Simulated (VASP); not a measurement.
**BaTiO3: single point with PBE+D3(BJ)**

System: BaTiO3, a slab with vacuum.

```
Ba O Ti
1.0
     7.94713    0.00000    0.00000
     0.00000    7.94713    0.00000
     0.00000    0.00000   23.22798
Ba O Ti
8 24 8
Direct
  0.00000 0.00000 0.36594
  0.00000 0.50000 0.36594
  0.50000 0.00000 0.36594
  0.50000 0.50000 0.36594
  0.00000 0.00000 0.54822
  0.00000 0.50000 0.54822
  0.50000 0.00000 0.54822
  0.50000 0.50000 0.54822
  0.25000 0.25000 0.37212
  0.25000 0.75000 0.37212
  0.75000 0.25000 0.37212
  0.75000 0.75000 0.37212
  0.25000 0.00000 0.45788
  0.25000 0.50000 0.45788
  0.75000 0.00000 0.45788
  0.75000 0.50000 0.45788
  0.00000 0.25000 0.45788
  0.00000 0.75000 0.45788
  0.50000 0.25000 0.45788
  0.50000 0.75000 0.45788
  0.25000 0.25000 0.54458
  0.25000 0.75000 0.54458
  0.75000 0.25000 0.54458
  0.75000 0.75000 0.54458
  0.25000 0.00000 0.63039
  0.25000 0.50000 0.63039
  0.75000 0.00000 0.63039
  0.75000 0.50000 0.63039
  0.00000 0.25000 0.63039
  0.00000 0.75000 0.63039
  0.50000 0.25000 0.63039
  0.50000 0.75000 0.63039
  0.25000 0.25000 0.45105
  0.25000 0.75000 0.45105
  0.75000 0.25000 0.45105
  0.75000 0.75000 0.45105
  0.25000 0.25000 0.62441
  0.25000 0.75000 0.62441
  0.75000 0.25000 0.62441
  0.75000 0.75000 0.62441
```

```json
{
  "Program": "VASP 6.6.1",
  "Task": "single point",
  "Functional": "PBE",
  "Dispersion": "D3(BJ)",
  "Potentials or basis": "VASP PAW PBE potentials, release 64 (Ba_sv, O, Ti_sv)",
  "Cutoff": "520 eV",
  "k mesh": "4 × 4 × 1",
  "Occupations": "gaussian, width 0.05 eV",
  "Spin": "no spin polarisation"
}
```

```yaml
Largest_force: 2.265 eV/Å
Band_gap_on_the_k_mesh: 0.02 eV
Dispersion_energy_per_atom: -0.186 eV
```

Forces on the atoms (eV/Å):
```
Ba   0.000  0.000  1.338
Ba   0.000  0.000  1.338
Ba   0.000  0.000  1.338
Ba   0.000  0.000  1.338
Ba   0.000  0.000 -0.082
Ba   0.000  0.000 -0.082
Ba   0.000  0.000 -0.082
Ba   0.000  0.000 -0.082
O    0.000  0.000 -1.601
O    0.000  0.000 -1.601
O    0.000  0.000 -1.601
O    0.000  0.000 -1.601
O    0.000  0.000 -1.071
O    0.000  0.000 -1.071
O    0.000  0.000 -1.071
O    0.000  0.000 -1.071
O    0.000  0.000 -1.071
O    0.000  0.000 -1.071
O    0.000  0.000 -1.071
O    0.000  0.000 -1.071
O    0.000  0.000 -0.059
O    0.000  0.000 -0.059
O    0.000  0.000 -0.059
O    0.000  0.000 -0.059
O    0.000  0.000  0.089
O    0.000  0.000  0.089
O    0.000  0.000  0.089
O    0.000  0.000  0.089
O    0.000  0.000  0.089
O    0.000  0.000  0.089
O    0.000  0.000  0.089
O    0.000  0.000  0.089
Ti   0.000  0.000  2.265
Ti   0.000  0.000  2.265
Ti   0.000  0.000  2.265
Ti   0.000  0.000  2.265
Ti   0.000  0.000  0.104
Ti   0.000  0.000  0.104
Ti   0.000  0.000  0.104
Ti   0.000  0.000  0.104
```

Levels at points of the mesh, in eV from the valence-band top:
```
           k point  band 156  band 157  band 158  band 159  band 160  band 161  band 162  band 163  band 164  band 165
(0.00, 0.00, 0.00)     -0.94     -0.94     -0.55     -0.55     -0.11      0.13      0.53      1.37      1.37      1.48
(0.50, 0.00, 0.00)     -1.12     -1.03     -1.03     -0.37     -0.37      0.42      0.42      1.40      1.40      1.47
(0.50, 0.50, 0.00)     -1.15     -0.53     -0.53     -0.53     -0.53      0.89      0.89      0.89      0.89      1.71
```

Wall time 7.1 min on 1 × NVIDIA H100 80GB with 1 thread of AMD EPYC 7R13 Processor (Zen 3), with other jobs on the host, peak memory 2.5 GiB.

Caveat: spin-orbit coupling is left out, which moves the levels of the heavy elements.
